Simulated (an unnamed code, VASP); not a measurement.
# Two plane-wave programs on CoSi2

INCAR

```
SYSTEM = CoSi2
PREC = Accurate
ENCUT = 600
EDIFF = 1E-6
ISMEAR = 0
SIGMA = 0.1
LREAL = .False.
LASPH = .True.
NELM = 120
ALGO = Normal
ISIF = 2
LWAVE = .False.
LCHARG = .False.
GGA = PE
NBANDS = 16
GGA_COMPAT = .False.
```

Contents of KPOINTS:

```
Automatic mesh
0
Gamma
  6 6 6
  0 0 0
```

POSCAR

```
CoSi2
1.0
    0.0000000000      2.6780000000      2.6780000000
    2.6780000000      0.0000000000      2.6780000000
    2.6780000000      2.6780000000      0.0000000000
Co Si
1 2
Direct
    0.0000000000      0.0000000000      0.0000000000
    0.2500000000      0.2500000000      0.2500000000
    0.7500000000      0.7500000000      0.7500000000
```

Input for the unnamed code:

```yaml
crystal:
  lattice:
    - [0.0, 2.678, 2.678]
    - [2.678, 0.0, 2.678]
    - [2.678, 2.678, 0.0]
  atoms:
    - { symbol: Co, position: [0.0, 0.0, 0.0] }
    - { symbol: Si, position: [0.25, 0.25, 0.25] }
    - { symbol: Si, position: [0.75, 0.75, 0.75] }
basis:
  ecutwfc: 420
kpoints:
  mp_grid: { grid: [6, 6, 6] }
hamiltonian:
  xc: pbe
scf:
  occupations: { method: gaussian, width: 0.1 }
output:
  forces: true
  stress: true
  eigenvalues: true
```

Alike in both runs: task single point; functional PBE; k mesh 6 × 6 × 6; occupations gaussian, width 0.1 eV; no spin polarisation.

```csv
,VASP,unnamed code
version,VASP 6.6.1,unnamed code
potentials or method,"VASP PAW PBE potentials, release 64 (Co, Si)","scalar-relativistic, plane waves, PAW"
plane-wave cutoff (eV),600,420
valence electrons in the cell,17,25
```

```csv
,VASP,unnamed code,unnamed code less VASP
gap on the k mesh at the Fermi level (eV),none,none,-
pressure (GPa),0.2,0.4,+0.25
```

A gap of «none» marks a metal or a gap that the smearing closes. The functional is the same, so the differences come from potentials, cutoffs and numerics. VASP's potentials hold 17 valence electrons a cell and the unnamed code's 25, so a difference there can come from the potentials and not from the codes.

Time and hardware:

- unnamed code: 1.2 s of wall time on 1 thread of an Intel Xeon at 2.7 GHz, started by `dft run input.yaml --threads 1 --pin off --max-ram 3072MiB --backend cpu --events-out ev --progress --plain --runs-dir out`.

Each time is that of a single run on a shared host, so it is rough. A run may also have computed things that aren't shown. The unnamed code was a development build.
